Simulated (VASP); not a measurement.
# LiF (P6_3/mmc) in VASP: relaxation of cell and atoms with PBEsol

Aim: the relaxation of cell and atoms of LiF with PBEsol.

Program: VASP 6.6.1. These are calculated values, not measurements. Logs are shortened: lines on timing, memory, paths and dates and some standing lists are left out, and cuts for length are marked.

### 1 The cell of the first run

Symmetry: P6_3/mmc, No. 194, hexagonal system. Conventional cell: a = 2.384 Å, b = 2.384 Å, c = 3.886 Å, α = 90.00°, β = 90.00°, γ = 120.00°. Within 2.2 Å of Li (site symmetry -3m) lie 6 F at 1.68 Å and 2 Li at 1.94 Å. Within 2.2 Å of F (site symmetry -6m2) lie 6 Li at 1.68 Å.

### 2 Relaxation of cell and atoms, PBEsol

INCAR

```
PREC = Accurate
ENCUT = 1350
EDIFF = 1E-7
ISMEAR = -1
SIGMA = 0.03
LREAL = False
LASPH = True
NELM = 120
ALGO = Normal
ISIF = 3
LWAVE = False
LCHARG = False
GGA = PS
IBRION = 2
NSW = 100
EDIFFG = -0.01
GGA_COMPAT = False
NELMIN = 4
```

KPOINTS

```
Automatic mesh
0
Gamma
  9 9 6
```

POSCAR

```
LiF
1.0
    2.3837460000      0.0000000000      0.0000000000
   -1.1918730000      2.0643845922      0.0000000000
    0.0000000000      0.0000000000      3.8855059800
Li F
2 2
Direct
    0.0000000000      0.0000000000      0.0000000000
    0.0000000000      0.0000000000      0.5000000000
    0.3333333333      0.6666666667      0.2500000000
    0.6666666667      0.3333333333      0.7500000000
```

Potentials or basis: VASP PAW PBE potentials, release 64 (Li_sv, F_h).

The run is started by

```sh
$ cat potpaw_PBE.64/Li_sv/POTCAR potpaw_PBE.64/F_h/POTCAR > POTCAR
$ mpirun -np 1 vasp_std > vasp.out
```

OUTCAR:

```text
PREC = Accurate
   ENCUT = 1350
   EDIFF = 1E-7
   ISMEAR = -1
   LREAL = False
   LASPH = True
   NELM = 120
   ISIF = 3
   GGA = PS
   IBRION = 2
   NSW = 100
   EDIFFG = -0.01
   NELMIN = 4

 ion  position               nearest neighbor table
   1  0.000  0.000  0.000-   3 1.68   4 1.68   4 1.68   3 1.68   4 1.68   3 1.68   2 1.94   2 1.94

   2  0.000  0.000  0.500-   3 1.68   4 1.68   4 1.68   3 1.68   4 1.68   3 1.68   1 1.94   1 1.94

   3  0.333  0.667  0.250-   1 1.68   2 1.68   1 1.68   2 1.68   1 1.68   2 1.68
   4  0.667  0.333  0.750-   1 1.68   2 1.68   1 1.68   2 1.68   1 1.68   2 1.68

  LATTYP: Found a hexagonal cell.
 ALAT       =     2.3837460000
 C/A-ratio  =     1.6300000000

  Lattice vectors:

 A1 = (   2.3837460000,   0.0000000000,   0.0000000000)
 A2 = (  -1.1918730000,   2.0643845922,   0.0000000000)
 A3 = (   0.0000000000,   0.0000000000,   3.8855059800)

Analysis of symmetry for initial positions (statically):
=====================================================================
 Subroutine PRICEL returns:
 Original cell was already a primitive cell.

 Routine SETGRP: Setting up the symmetry group for a
 hexagonal supercell.

 Subroutine GETGRP returns: Found 24 space group operations
 (whereof 12 operations were pure point group operations)
 out of a pool of 24 trial point group operations.

The static configuration has the point symmetry D_3d.
 The point group associated with its full space group is D_6h.

Analysis of symmetry for dynamics (positions and initial velocities):
=====================================================================
 Subroutine PRICEL returns:
 Original cell was already a primitive cell.

 Routine SETGRP: Setting up the symmetry group for a
 hexagonal supercell.

 Subroutine GETGRP returns: Found 24 space group operations
 (whereof 12 operations were pure point group operations)
 out of a pool of 24 trial point group operations.

The dynamic configuration has the point symmetry D_3d.
 The point group associated with its full space group is D_6h.

 Subroutine INISYM returns: Found 24 space group operations
 (whereof 12 operations are pure point group operations),
 and found     1 'primitive' translations

----------------------------------------------------------------------------------------

                                     Primitive cell

  volume of cell :      19.1205

  direct lattice vectors                    reciprocal lattice vectors
     2.383746000  0.000000000  0.000000000     0.419507783  0.242202932  0.000000000
    -1.191873000  2.064384592  0.000000000     0.000000000  0.484405863  0.000000000
     0.000000000  0.000000000  3.885505980     0.000000000  0.000000000  0.257366738

  length of vectors
     2.383746000  2.383746000  3.885505980     0.484405863  0.484405863  0.257366738

  position of ions in fractional coordinates (direct lattice)
     0.000000000  0.000000000  0.000000000
     0.000000000  0.000000000  0.500000000
     0.333333333  0.666666667  0.250000000
     0.666666667  0.333333333  0.750000000

  ion indices of the primitive-cell ions
   primitive index   ion index
                 1           1
                 2           2
                 3           3
                 4           4

----------------------------------------------------------------------------------------

 KPOINTS: Automatic mesh

Automatic generation of k-mesh.
 Grid dimensions read from file:
 generate k-points for:    9    9    6

 Generating k-lattice:

  Cartesian coordinates                     Fractional coordinates (reciprocal lattice)
     0.046611976  0.026911437  0.000000000     0.111111111  0.000000000  0.000000000
     0.000000000  0.053822874  0.000000000     0.000000000  0.111111111  0.000000000
     0.000000000  0.000000000  0.042894456     0.000000000  0.000000000  0.166666667

  Length of vectors
     0.053822874  0.053822874  0.042894456

  Shift w.r.t. Gamma in fractional coordinates (k-lattice)
     0.000000000  0.000000000  0.000000000

 Subroutine IBZKPT returns following result:
 ===========================================

 Found     48 irreducible k-points:

 Following reciprocal coordinates:
            Coordinates               Weight
  0.000000  0.000000  0.000000      1.000000
  0.111111  0.000000  0.000000      6.000000
  0.222222  0.000000  0.000000      6.000000
  0.333333  0.000000  0.000000      6.000000
  0.444444  0.000000  0.000000      6.000000
  0.111111  0.111111  0.000000      6.000000
[... 16 lines left out ...]
  0.333333  0.222222  0.166667     24.000000
  0.333333  0.333333  0.166667      4.000000
 [... further k-points ...]
   k-points           NKPTS =     48   k-points in BZ     NKDIM =     48   number of bands    NBANDS=     14
   number of dos      NEDOS =    301   number of ions     NIONS =      4
   total plane-waves  NPLWV =  43200
   dimension x,y,z NGX =    30 NGY =   30 NGZ =   48
   dimension x,y,z NGXF=    60 NGYF=   60 NGZF=   96
   ions per type =               2   2
   NGX,Y,Z   is equivalent  to a cutoff of  20.92, 20.92, 20.54 a.u.
   NGXF,Y,Z  is equivalent  to a cutoff of  41.84, 41.84, 41.07 a.u.
 SYSTEM =  unknown system
   PREC   = accura    normal or accurate (medium, high low for compatibility)
   ISTART =      0    job   : 0-new  1-cont  2-samecut
   ICHARG =      2    charge: 1-file 2-atom 10-const
   ISPIN  =      1    spin polarized calculation?
   LNONCOLLINEAR =      F non collinear calculations
   LSORBIT =      F    spin-orbit coupling
   LASPH  =      T    aspherical Exc in radial PAW
   ENCUT  = 1350.0 eV  99.22 Ry    9.96 a.u.   7.14  7.14 11.64*2*pi/ulx,y,z
   NELM   =    120;   NELMIN=  4; NELMDL= -5     # of ELM steps
   EDIFF  = 0.1E-06   stopping-criterion for ELM
   LREAL  =      F    real-space projection
   EDIFFG = -.1E-01   stopping-criterion for IOM
   NSW    =    100    number of steps for IOM
   IBRION =      2    ionic relax: 0-MD 1-quasi-New 2-CG
   NFREE  =      1    steps in history (QN), initial steepest desc. (CG)
   ISIF   =      3    stress and relaxation
   ISYM   =      2    0-nonsym 1-usesym 2-fastsym
   POTIM  = 0.5000    time-step for ionic-motion
   TEBEG  =    0.0;   TEEND  =   0.0 temperature during run
   PSTRESS=    0.0 pullay stress
   NELECT =      20.0000    total number of electrons
   NUPDOWN=      -1.0000    fix difference up-down
   EMIN   =  10.00;   EMAX   =-10.00  energy-range for DOS
   EFERMI =   0.00;   METHOD = LEGACY
   ISMEAR =    -1;   SIGMA  =   0.03  broadening in eV -4-tet -1-fermi 0-gaus
   EFERMI_NEDOS =   21; number of points for ismear=-14 and -15
   IALGO  =     38    algorithm
   IMIX   =      4    mixing-type and parameters
     AMIX     =   0.40;   BMIX     =  1.00
     AMIX_MAG =   1.60;   BMIX_MAG =  1.00
  volume/ion in A,a.u.               =       4.78        32.26
  Fermi-wavevector in a.u.,A,eV,Ry     =   1.661826  3.140395 37.574723  2.761664
  Thomas-Fermi vector in A             =   2.748822
   LORBIT       =      0    0 simple, 1 ext, 2 COOP (PROOUT), +10 PAW based schemes
   GGA     = PS    functional components
   LHFCALC =     F    Hartree Fock is set to
   AEXX    =    0.0000 exact exchange contribution
   IVDW    =     0    specifies the selected vdW correction
   LEPSILON=     F    determine dielectric tensor
   LRPA    =     F    only Hartree local field effects (RPA)
 conjugate gradient relaxation of ions
 non-spin polarized calculation
  energy-cutoff  :     1350.00
  volume of cell :       19.12
 maximum number of plane-waves:      2190
 NGX is ok and might be reduce to    30

--------------------------------------- Ionic step        1  -------------------------------------------

 number of electron      19.9999999 magnetization

 Free energy of the ion-electron system (eV)
  ---------------------------------------------------
  ext. energy  EPLUGINS =         0.00000000
  ---------------------------------------------------
  free energy    TOTEN  =       -16.43203922 eV

  energy without entropy =      -16.43203922  energy(sigma->0) =      -16.43203922

------------------------ aborting loop because EDIFF is reached ----------------------------------------

  FORCE on cell =-STRESS in cart. coord.  units (eV):
  Direction    XX          YY          ZZ          XY          YZ          ZX
  --------------------------------------------------------------------------------------
  -------------------------------------------------------------------------------------
  Total       13.0833682     13.0833682     15.6495230      0.0000000      0.0000000      0.0000000
  in kB     1096.3064725   1096.3064726   1311.3345928      0.0000000      0.0000000      0.0000000
  external PRESSURE =    1167.9825126 kB  Pullay stress =       0.0000000 kB
[... 99 lines left out ...]
  energy  without entropy=      -19.4826712394  energy(sigma->0) =      -19.48267124

--------------------------------------- Ionic step        4  -------------------------------------------

 number of electron      20.0000006 magnetization

 E-fermi :  -0.0218     XC(G=0): -10.0746

 val. band max:       -0.6947709692   @ k =   0.0000   0.0000   0.0000
 cond. band min:       7.9853489886   @ k =   0.0000   0.0000   0.0000
 fundamental gap:      8.6801199578
 Fermi energy:        -0.0217987353

 k-point     1 :       0.0000    0.0000    0.0000
  band No.  band energies     occupation
      1     -41.1462      2.00000
      2     -41.0480      2.00000
      3     -20.5353      2.00000
      4     -20.1643      2.00000
      5      -3.2290      2.00000
      6      -0.8800      2.00000
      7      -0.8800      2.00000
      8      -0.8367      2.00000
      9      -0.6948      2.00000
     10      -0.6948      2.00000
     11       7.9853      0.00000
     12       9.6372      0.00000
     13      15.3878      0.00000
     14      18.6150      0.00000
[... 578 lines left out ...]
  energy  without entropy=      -19.4963616473  energy(sigma->0) =      -19.49636165

--------------------------------------- Ionic step        9  -------------------------------------------

 number of electron      19.9999997 magnetization

 Free energy of the ion-electron system (eV)
  ---------------------------------------------------
  ext. energy  EPLUGINS =         0.00000000
  ---------------------------------------------------
  free energy    TOTEN  =       -19.49673958 eV

  energy without entropy =      -19.49673958  energy(sigma->0) =      -19.49673958

 E-fermi :   0.3052     XC(G=0): -10.2845

 val. band max:       -0.3620885493   @ k =   0.0000   0.0000   0.0000
 cond. band min:       8.6091475666   @ k =   0.0000   0.0000   0.0000
 fundamental gap:      8.9712361159
 Fermi energy:         0.3051565019

 k-point     1 :       0.0000    0.0000    0.0000
  band No.  band energies     occupation
      1     -40.7709      2.00000
      2     -40.6688      2.00000
      3     -20.3743      2.00000
      4     -20.0171      2.00000
      5      -3.0989      2.00000
      6      -0.6619      2.00000
      7      -0.5390      2.00000
      8      -0.5390      2.00000
      9      -0.3621      2.00000
     10      -0.3621      2.00000
     11       8.6091      0.00000
     12      10.2590      0.00000
     13      15.8738      0.00000
     14      19.5666      0.00000
[... 422 lines left out ...]
  FREE ENERGIE OF THE ION-ELECTRON SYSTEM (eV)
  ---------------------------------------------------
  free  energy   TOTEN  =       -19.4967395788 eV

  energy  without entropy=      -19.4967395788  energy(sigma->0) =      -19.49673958

 reached required accuracy - stopping structural energy minimisation
```

Wall time 5.4 min (1 thread of Intel Xeon Platinum 8259CL at 2.50GHz (Skylake/Cascade Lake), shared host); peak memory 0.21 GiB.

Results:

- Free energy: -19.4967 eV
- Relaxed volume: 8.03 Å³/atom
- Relaxed cell: a = 2.782 Å, b = 2.782 Å, c = 4.792 Å, α = 90.00°, β = 90.00°, γ = 120.00°
- Space group after relaxing (to 0.1 Å): P6_3/mmc (No. 194)
- Energy gained by relaxing: 766.2 meV/atom
- Ionic steps: 9
- Pressure after relaxing: 0.1 GPa
- Band gap on the k mesh: 8.97 eV

Step by step:
| step | energy change (eV) | largest force (eV/Å) | pressure (GPa) | volume (Å³) |
| --- | --- | --- | --- | --- |
| 1 | 0.0000 | 0.0000 | 116.80 | 19.12 |
| 2 | -3.0287 | 0.0000 | 4.84 | 30.47 |
| 3 | -3.0506 | 0.0000 | 1.98 | 31.45 |
| 4 | -3.0459 | 0.0000 | -2.86 | 33.48 |
| 5 | -3.0562 | 0.0000 | -0.24 | 32.32 |
| 6 | -3.0556 | 0.0000 | 0.53 | 32.01 |
| 7 | -3.0618 | 0.0000 | 0.54 | 31.98 |
| 8 | -3.0643 | 0.0000 | 0.57 | 31.94 |
| 9 | -3.0647 | 0.0000 | 0.15 | 32.11 |

Final structure:
```cif
data_structure
_symmetry_space_group_name_H-M 'P 1'
_symmetry_Int_Tables_number 1
_cell_length_a 2.7817
_cell_length_b 2.7817
_cell_length_c 4.7919
_cell_angle_alpha 90.000
_cell_angle_beta 90.000
_cell_angle_gamma 120.000
_cell_volume 32.11
loop_
_atom_site_label
_atom_site_type_symbol
_atom_site_fract_x
_atom_site_fract_y
_atom_site_fract_z
_atom_site_occupancy
Li1 Li 0.00000 0.00000 0.00000 1
Li2 Li 0.00000 0.00000 0.50000 1
F1 F 0.33333 0.66667 0.25000 1
F2 F 0.66667 0.33333 0.75000 1
```

Levels at points of the mesh, in eV from the valence-band top:
```tsv
k point	band 6	band 7	band 8	band 9	band 10	band 11	band 12	band 13	band 14
(0.00, 0.00, 0.00)	-0.30	-0.18	-0.18	0.00	0.00	8.97	10.62	16.24	19.93
(0.00, 0.00, 0.50)	-1.64	-0.09	-0.09	-0.09	-0.09	10.26	10.26	17.02	17.02
```

Caveat: the volume moved by over 15 % at a fixed basis, so the end points are rough; the PAW data sets were made with another functional, which shifts forces and pressure a little. A k mesh can miss the band edges.
